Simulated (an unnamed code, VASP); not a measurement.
**Ru in VASP and in the unnamed code**

The input INCAR:

```
SYSTEM = Ru
ALGO     = Normal         ! electronic algorithm
EDIFF    = 1E-6           ! SCF threshold, eV
ENCUT    = 560            ! plane-wave cutoff, eV
GGA_COMPAT= .False.      
ISIF     = 2              ! what is computed and relaxed
ISMEAR   = 0              ! smearing method
LASPH    = .True.         ! aspherical terms in the spheres
LCHARG   = .False.        ! write CHGCAR
LREAL    = .False.        ! projectors in reciprocal space
LWAVE    = .False.        ! write WAVECAR
NBANDS   = 23             ! bands
NELM     = 120            ! most SCF steps
PREC     = Accurate       ! precision mode
SIGMA    = 0.15           ! smearing width, eV
```

KPOINTS

```
k-points
0
Gamma
  21 21 10
  0 0 0
```

Contents of POSCAR:

```
Ru
1.0
    2.6740588025      0.0000000000      0.0000000000
   -1.3370294013      2.3158028542      0.0000000000
    0.0000000000      0.0000000000      4.2267610266
Ru
2
Direct
    0.3484468824      0.6968937647      0.2500000000
    0.6515531176      0.3031062353      0.7500000000
```

Input for the unnamed code:

```yaml
crystal:
  lattice:
    - [2.6740588025, 0.0, 0.0]
    - [-1.3370294013, 2.3158028542, 0.0]
    - [0.0, 0.0, 4.2267610266]
  atoms:
    - { symbol: Ru, position: [0.3484468824, 0.6968937647, 0.25] }
    - { symbol: Ru, position: [0.6515531176, 0.3031062353, 0.75] }
basis:
  ecutwfc: 420
kpoints:
  mp_grid: { grid: [21, 21, 10] }
hamiltonian:
  xc: lda
  pseudopotentials: { kind: paw, paw: { folder: soft_1 } }
scf:
  occupations: { method: gaussian, width: 0.15 }
output:
  forces: true
  stress: true
  eigenvalues: true
```

Change from the starting cell: mode 5 frozen in at +0.070 Å, equal normal strain along x and y +0.0000.

Alike in both runs: task single point; functional LDA; k mesh 21 × 21 × 10; occupations gaussian, width 0.15 eV; no spin polarisation.

```csv
,VASP,unnamed code
version,VASP 6.6.1,unnamed code
potentials or method,"VASP PAW LDA potentials, release 64 (Ru_sv)","scalar-relativistic, plane waves, PAW"
plane-wave cutoff (eV),560,420
valence electrons in the cell,32,32
```

The unnamed code gave:

| Item | Value |
| --- | --- |
| gap on the k mesh at the Fermi level (eV) | none |
| pressure (GPa) | 1.2 |
| traceless stress, the component that is largest in VASP (GPa) | -3.11 |
| rms of the force components (eV/Å) | 0.598 |

Question: What did VASP give for the same quantities?

Answer: gap on the k mesh at the Fermi level (eV): none; pressure (GPa): 1.7; traceless stress, the component that is largest in VASP (GPa): -3.14; rms of the force components (eV/Å): 0.599.

The unnamed code warns that its potentials were made for another functional, while VASP's fit it. LDA's correlation is that of Perdew and Zunger in VASP and of Perdew and Wang (1992) in the unnamed code. Atom by atom the forces differ by 0.000 eV/Å (rms over components). A gap of «none» marks a metal or a gap that the smearing closes.

Cost of the runs:

|  | VASP | unnamed code |
| --- | --- | --- |
| wall time | not given | 29 s |
| run on | 1 core | 1 thread |
| processor | Intel Xeon 6975P-C (Granite Rapids) | Arm Neoverse N1 |
| launch command | `mpirun -np 1 vasp_std > vasp.out` | `dft run input.yaml --threads 1 --pin off --max-ram 2048MiB --backend cpu --events-out ev --progress --plain --runs-dir out` |

Each time is that of a single run on a shared host, so it is rough. A run may also have computed things that aren't shown. The unnamed code was a development build.
